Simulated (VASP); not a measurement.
# Tl (Fm-3m) in VASP: a series of runs

Aim: see how the results for Tl move with the level of theory and the settings. Levels: r2SCAN, PBE. Tasks: single point.

All numbers are computed with VASP 6.6.1; they aren't measurements. Logs are shortened: lines on timing, memory, paths and dates and some standing lists are left out, and cuts for length are marked.

## Step 1: The cell of the first run

It takes space group Fm-3m (No. 225, cubic). The conventional cell has a = 5.063 Å, b = 5.063 Å, c = 5.063 Å, α = 90.00°, β = 90.00°, γ = 90.00°. Within 4.7 Å of Tl (site symmetry m-3m) lie 12 Tl at 3.58 Å.

This isn't the form of Tl at room conditions, which is hcp.

## Step 2: Single point, r2SCAN

Input file POSCAR:

```
Tl
1.0
    0.0000000000      2.5314858093      2.5314858093
    2.5314858093      0.0000000000      2.5314858093
    2.5314858093      2.5314858093      0.0000000000
Tl
1
Direct
    0.0000000000      0.0000000000      0.0000000000
```

Input file INCAR.step1:

```
SYSTEM = Tl
PREC = Accurate
ENCUT = 520
ISMEAR = -1
SIGMA = 0.1
LREAL = .False.
LASPH = .True.
NELM = 80
NBANDS = 12
GGA = PE
ALGO = Normal
EDIFF = 1E-4
LWAVE = .True.
LCHARG = .False.
```

Input file INCAR.step2:

```
SYSTEM = Tl
PREC = Accurate
ENCUT = 520
EDIFF = 1E-6
ISMEAR = -1
SIGMA = 0.1
LREAL = .False.
LASPH = .True.
NELM = 80
ALGO = Normal
ISIF = 2
LWAVE = .False.
LCHARG = .False.
METAGGA = R2SCAN
LMIXTAU = .True.
NBANDS = 12
ISTART = 1
```

Input file KPOINTS:

```
Automatic mesh
0
Gamma
  12 12 12
  0 0 0
```

Potentials or basis: VASP PAW PBE potentials, release 64 (Tl_d).

The run is started by

```
$ cat potpaw_PBE.64/Tl_d/POTCAR > POTCAR
$ cp INCAR.step1 INCAR
$ mpirun -np 1 vasp_std > vasp.out
$ cp INCAR.step2 INCAR
$ mpirun -np 1 vasp_std > vasp.out
```

OUTCAR:

```text
SYSTEM = Tl
   PREC = Accurate
   ENCUT = 520
   EDIFF = 1E-6
   ISMEAR = -1
   LREAL = .False.
   LASPH = .True.
   NELM = 80
   ISIF = 2
   METAGGA = R2SCAN
   ISTART = 1

 ion  position               nearest neighbor table
   1  0.000  0.000  0.000-

  LATTYP: Found a face centered cubic cell.
 ALAT       =     5.0629716186

  Lattice vectors:

 A1 = (   0.0000000000,   2.5314858093,   2.5314858093)
 A2 = (   2.5314858093,   0.0000000000,   2.5314858093)
 A3 = (   2.5314858093,   2.5314858093,   0.0000000000)

Analysis of symmetry for initial positions (statically):
=====================================================================
 Subroutine PRICEL returns:
 Original cell was already a primitive cell.

 Routine SETGRP: Setting up the symmetry group for a
 face centered cubic supercell.

 Subroutine GETGRP returns: Found 48 space group operations
 (whereof 48 operations were pure point group operations)
 out of a pool of 48 trial point group operations.

The static configuration has the point symmetry O_h .

Analysis of symmetry for dynamics (positions and initial velocities):
=====================================================================
 Subroutine PRICEL returns:
 Original cell was already a primitive cell.

 Routine SETGRP: Setting up the symmetry group for a
 face centered cubic supercell.

 Subroutine GETGRP returns: Found 48 space group operations
 (whereof 48 operations were pure point group operations)
 out of a pool of 48 trial point group operations.

The dynamic configuration has the point symmetry O_h .

 Subroutine INISYM returns: Found 48 space group operations
 (whereof 48 operations are pure point group operations),
 and found     1 'primitive' translations

----------------------------------------------------------------------------------------

                                     Primitive cell

  volume of cell :      32.4457

  direct lattice vectors                    reciprocal lattice vectors
     0.000000000  2.531485809  2.531485809    -0.197512464  0.197512464  0.197512464
     2.531485809  0.000000000  2.531485809     0.197512464 -0.197512464  0.197512464
     2.531485809  2.531485809  0.000000000     0.197512464  0.197512464 -0.197512464

  length of vectors
     3.580061564  3.580061564  3.580061564     0.342101623  0.342101623  0.342101623

  position of ions in fractional coordinates (direct lattice)
     0.000000000  0.000000000  0.000000000

[... 81 lines left out ...]
   ISIF   =      2    stress and relaxation
   ISYM   =      2    0-nonsym 1-usesym 2-fastsym
   POTIM  = 0.5000    time-step for ionic-motion
   TEBEG  =    0.0;   TEEND  =   0.0 temperature during run
   PSTRESS=    0.0 pullay stress
   NELECT =      13.0000    total number of electrons
   NUPDOWN=      -1.0000    fix difference up-down
   EMIN   =  10.00;   EMAX   =-10.00  energy-range for DOS
   EFERMI =   0.00;   METHOD = LEGACY
   ISMEAR =    -1;   SIGMA  =   0.10  broadening in eV -4-tet -1-fermi 0-gaus
   EFERMI_NEDOS =   21; number of points for ismear=-14 and -15
   IALGO  =     38    algorithm
   IMIX   =      4    mixing-type and parameters
     AMIX     =   0.40;   BMIX     =  1.00
     AMIX_MAG =   1.60;   BMIX_MAG =  1.00
  volume/ion in A,a.u.               =      32.45       218.95
  Fermi-wavevector in a.u.,A,eV,Ry     =   1.206898  2.280706 19.818274  1.456602
  Thomas-Fermi vector in A             =   2.342551
   LORBIT       =      0    0 simple, 1 ext, 2 COOP (PROOUT), +10 PAW based schemes
   METAGGA = R2SCAN    functional components
   LHFCALC =     F    Hartree Fock is set to
   AEXX    =    0.0000 exact exchange contribution
   IVDW    =     0    specifies the selected vdW correction
   LEPSILON=     F    determine dielectric tensor
   LRPA    =     F    only Hartree local field effects (RPA)
 non-spin polarized calculation
  energy-cutoff  :      520.00
  volume of cell :       32.45
 maximum number of plane-waves:       895
   NGX = 13   NGY = 13   NGZ = 13

 number of electron      13.0000001 magnetization

 Free energy of the ion-electron system (eV)
  ---------------------------------------------------
  ext. energy  EPLUGINS =         0.00000000
  ---------------------------------------------------
  free energy    TOTEN  =       -53.14995977 eV

  energy without entropy =      -53.12805155  energy(sigma->0) =      -53.13900566

 E-fermi :   5.2712     XC(G=0): -10.1348

 val. band max:        5.1867720907   @ k =   0.5000   0.4167   0.0833
 cond. band min:       5.2912523270   @ k =  -0.4167   0.4167   0.1667
 fundamental gap:      0.1044802363
 Fermi energy:         5.2711508703

 k-point     1 :       0.0000    0.0000    0.0000
  band No.  band energies     occupation
      1      -6.7363      2.00000
      2      -6.7363      2.00000
      3      -6.7363      2.00000
      4      -6.5318      2.00000
      5      -6.5318      2.00000
      6      -4.3312      2.00000
      7      14.7877      0.00000
      8      14.7877      0.00000
      9      14.7877      0.00000
     10      16.6792      0.00000
     11      18.8629      0.00000
     12      19.8386      0.00000
[... 331 lines left out ...]
 k-point    24 :      -0.4167    0.1667    0.0000
  band No.  band energies     occupation
      1      -6.8008      2.00000
      2      -6.7161      2.00000
      3      -6.6404      2.00000
      4      -6.4318      2.00000
      5      -6.3687      2.00000
      6      -0.0803      2.00000
      7       3.5589      2.00000
      8       9.5525      0.00000
      9      12.0539      0.00000
     10      14.9385      0.00000
     11      19.2347      0.00000
     12      19.9253      0.00000

 [... further k-points ...]

------------------------ aborting loop because EDIFF is reached ----------------------------------------

  FORCE on cell =-STRESS in cart. coord.  units (eV):
  Direction    XX          YY          ZZ          XY          YZ          ZX
  --------------------------------------------------------------------------------------
  -------------------------------------------------------------------------------------
  Total       -0.4313933     -0.4313933     -0.4313933     -0.0000000     -0.0000000      0.0000000
  in kB      -21.3023482    -21.3023482    -21.3023482     -0.0000000     -0.0000000      0.0000000
  external PRESSURE =     -21.3023482 kB  Pullay stress =       0.0000000 kB

 VOLUME and BASIS-vectors are now :
 -----------------------------------------------------------------------------
  energy-cutoff  :      520.00
  volume of cell :       32.45
      direct lattice vectors                 reciprocal lattice vectors
     0.000000000  2.531485809  2.531485809    -0.197512464  0.197512464  0.197512464
     2.531485809  0.000000000  2.531485809     0.197512464 -0.197512464  0.197512464
     2.531485809  2.531485809  0.000000000     0.197512464  0.197512464 -0.197512464

 POSITION                                       TOTAL-FORCE (eV/Angst)
 -----------------------------------------------------------------------------------
      0.00000      0.00000      0.00000        -0.000000     -0.000000      0.000000
 -----------------------------------------------------------------------------------
    total drift:                               -0.000000     -0.000000     -0.000000

  FREE ENERGIE OF THE ION-ELECTRON SYSTEM (eV)
  ---------------------------------------------------
  free  energy   TOTEN  =       -53.1499597694 eV

  energy  without entropy=      -53.1280515534  energy(sigma->0) =      -53.13900566
```

OSZICAR.step1:

```text
N       E                     dE             d eps       ncg     rms          rms(c)
DAV:   1     0.491868058766E+02    0.49187E+02   -0.65496E+03  1840   0.920E+02
DAV:   2    -0.164227292600E+01   -0.50829E+02   -0.49841E+02  1952   0.206E+02
DAV:   3    -0.222885233715E+01   -0.58658E+00   -0.58593E+00  2076   0.201E+01
DAV:   4    -0.223171625971E+01   -0.28639E-02   -0.28638E-02  2052   0.163E+00
DAV:   5    -0.223175450305E+01   -0.38243E-04   -0.38243E-04  2080   0.183E-01    0.145E+00
DAV:   6    -0.221534489987E+01    0.16410E-01   -0.27624E-02  2036   0.151E+00    0.107E+00
DAV:   7    -0.221282460217E+01    0.25203E-02   -0.89292E-03  2036   0.849E-01    0.493E-01
DAV:   8    -0.221276826562E+01    0.56337E-04   -0.34589E-04  2028   0.176E-01
   1 F= -.22127683E+01 E0= -.22014540E+01  d E =-.226286E-01
```

It took 2.1 min on 1 thread of AMD EPYC 9755, shared host; peak memory 0.14 GiB.

Results:

| Item | Value |
| --- | --- |
| Free energy | -53.1500 eV |
| Pressure | -2.1 GPa |
| Band gap on the k mesh | zero (an odd number of electrons rules out a gap without spin polarisation) |

Levels at points of the mesh, in eV from the Fermi level:
| k point | band 2 | band 3 | band 4 | band 5 | band 6 | band 7 | band 8 | band 9 | band 10 | band 11 |
| --- | --- | --- | --- | --- | --- | --- | --- | --- | --- | --- |
| (0.00, 0.00, 0.00) | -12.01 | -12.01 | -11.80 | -11.80 | -9.60 | 9.52 | 9.52 | 9.52 | 11.41 | 13.59 |
| (0.50, 0.00, 0.00) | -12.00 | -12.00 | -11.61 | -11.61 | -5.60 | -2.43 | 7.64 | 7.64 | 10.81 | 11.79 |
| (0.50, 0.50, 0.00) | -12.17 | -11.63 | -11.57 | -11.57 | -4.11 | -1.47 | 3.95 | 3.95 | 7.39 | 8.74 |

Caveat: the PAW data sets were made with another functional, which shifts forces and pressure a little; spin-orbit coupling is left out, which moves the levels of the heavy elements.

## Step 3: Single point, PBE

This run uses another cell than the first one, of 29.33 Å³/atom.

Input file INCAR:

```
  PREC = Accurate
  ENCUT = 520
  EDIFF = 1E-6
  ISMEAR = -1
  SIGMA = 0.06122561905347299
  LREAL = F
  LASPH = T
  NELM = 80
  ALGO = Normal
  ISIF = 2
  LWAVE = F
  LCHARG = F
  GGA = PE
  NBANDS = 12
```

Input file KPOINTS:

```
regular mesh
0
Gamma
  38 38 38
```

Input file POSCAR:

```
Tl
1.0
    0.0000000000      2.4475993845      2.4475993845
    2.4475993845      0.0000000000      2.4475993845
    2.4475993845      2.4475993845      0.0000000000
Tl
1
Direct
    0.0000000000      0.0000000000      0.0000000000
```

Potentials or basis: VASP PAW PBE potentials, release 64 (Tl_d).

The run is started by

```
$ cat potpaw_PBE.64/Tl_d/POTCAR > POTCAR
$ mpirun -np 1 vasp_std > vasp.out
```

It took 7.4 min on 1 thread of AMD EPYC 9755, shared host; peak memory 0.54 GiB.

It converged, with:

- Free energy: -2.2002 eV
- Pressure: 1.8 GPa
- Band gap on the k mesh: zero (an odd number of electrons rules out a gap without spin polarisation)

Levels at points of the mesh, in eV from the Fermi level:
```csv
k point,band 3,band 4,band 5,band 6,band 7,band 8,band 9,band 10
"(0.00, 0.00, 0.00)",-11.54,-11.28,-11.28,-9.84,10.11,10.11,10.11,10.96
"(0.50, 0.00, 0.00)",-11.53,-11.05,-11.05,-5.29,-2.77,8.09,8.09,10.38
"(0.50, 0.50, 0.00)",-11.06,-10.99,-10.99,-3.63,-1.71,4.05,4.05,7.42
```

Caveat: spin-orbit coupling is left out, which moves the levels of the heavy elements.

The gap in the log of VASP goes by the Fermi energy; the results here count the filled bands.